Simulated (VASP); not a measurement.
Here is a VASP 6.6.1 calculation.

File INCAR:

```
PREC     = Accurate       # precision mode
ENCUT    = 600            # plane-wave cutoff, eV
EDIFF    = 1E-6           # SCF threshold, eV
ISMEAR   = 0              # smearing method
SIGMA    = 0.05           # smearing width, eV
LREAL    = F              # projectors in reciprocal space
LASPH    = T              # aspherical terms in the spheres
NELM     = 120            # most SCF steps
ALGO     = Normal         # electronic algorithm
ISIF     = 2              # what is computed and relaxed
LWAVE    = F              # write WAVECAR
LCHARG   = F              # write CHGCAR
GGA      = PE             # functional
NBANDS   = 20             # bands
GGA_COMPAT= F
```

File KPOINTS:

```
regular mesh
0
Gamma
  9 9 9
```

Contents of POSCAR:

```
Al2O3
1.0
    1.5172123563      0.8759629623      5.8351300435
   -1.5172123563      0.8759629623      5.8351300435
    0.0000000000     -1.7519259246      5.8351300435
Al O
2 3
Direct
    0.8030306977      0.8030306977      0.8030306977
    0.3067749884      0.3067749884      0.3067749884
    0.9718328400      0.9718328400      0.9718328400
    0.4178835505      0.4178835505      0.4178835505
    0.1934781351      0.1934781351      0.1934781351
```

Potentials or basis: VASP PAW PBE potentials, release 64 (Al, O).

Run with:

```bash
$ cat potpaw_PBE.64/Al/POTCAR potpaw_PBE.64/O/POTCAR > POTCAR
$ mpirun -np 1 vasp_std > vasp.out
```

Problem. Estimate the pressure.

Solution. -0.2 GPa.

Problem. Predict the largest force.

Solution. 1.466 eV/Å.

Problem. Estimate the band gap on the k mesh.

Solution. 3.93 eV.

Forces on the atoms (eV/Å):
```
Al   0.000  0.000  1.466
Al   0.000  0.000 -0.724
O    0.000  0.000  0.299
O    0.000  0.000 -0.521
O    0.000  0.000 -0.520
```

Caveat: the cell differs from its parent crystal (atoms shifted along a free coordinate); an odd mesh through Γ misses points on the zone boundary, where band edges can lie; forces of over 1 eV/Å act on the atoms, so gaps and moduli don't describe the material at rest.

Cost: the PBE single point behind this (5 atoms in its input) needed 8 min of wall time on one MPI rank of Intel Xeon 8259CL. The host was shared, so the time is rough.
